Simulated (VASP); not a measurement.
Wanted: the native input for a VASP 6.6.1 run.

| Quantity | Value |
| --- | --- |
| Task | single point |
| Functional | PBEsol |
| Potentials or basis | VASP PAW PBE potentials, release 64 (Cd, Te) |
| Cutoff | 400 eV |
| k mesh | 6 × 6 × 1 |
| Occupations | fermi-dirac, width 0.02 eV |
| Spin | no spin polarisation |
| Dipole correction | yes |
| Further INCAR settings | ALGO = Normal; EDIFF = 1e-06; NBANDS = 16; NELMDL = -8 |

The structure of CdTe lies in POSCAR:

```
CdTe
1.0
    4.6374578554      0.0000000000      0.0000000000
   -2.3187289277      4.0161563118      0.0000000000
    0.0000000000      0.0000000000     24.6000000000
Cd Te
1 1
Direct
    0.3333333333      0.6666666667      0.3235570962
    0.6666666667      0.3333333333      0.3431095705
```

One way to write it, as run:

INCAR

```
SYSTEM = CdTe
PREC = Accurate
ENCUT = 400
EDIFF = 1E-6
ISMEAR = -1
SIGMA = 0.02
LREAL = .False.
LASPH = .True.
NELM = 120
ALGO = Normal
ISIF = 2
LWAVE = .False.
LCHARG = .True.
LDIPOL = .True.
IDIPOL = 3
DIPOL = 0.5 0.5 0.333
GGA = PS
LELF = .True.
LVHAR = .True.
LVACPOTAV = .True.
NBANDS = 16
GGA_COMPAT = .False.
NELMDL = -8
```

KPOINTS

```
regular mesh
0
Gamma
  6 6 1
  0 0 0
```

Potentials or basis: VASP PAW PBE potentials, release 64 (Cd, Te).

Launch:

```sh
$ cat potpaw_PBE.64/Cd/POTCAR potpaw_PBE.64/Te/POTCAR > POTCAR
$ mpirun -np 1 vasp_std > vasp.out
```

It gave:

* Largest force: 0.008 eV/Å
* Band gap on the k mesh: 1.27 eV

Caveat: the PAW data sets were made with another functional, which shifts forces and pressure a little; spin-orbit coupling is left out, which moves the levels of the heavy elements.

It took 70 s on 1 thread of Intel(R) Xeon(R) Processor (Emerald Rapids), with other jobs on the host, peak memory 0.36 GiB.
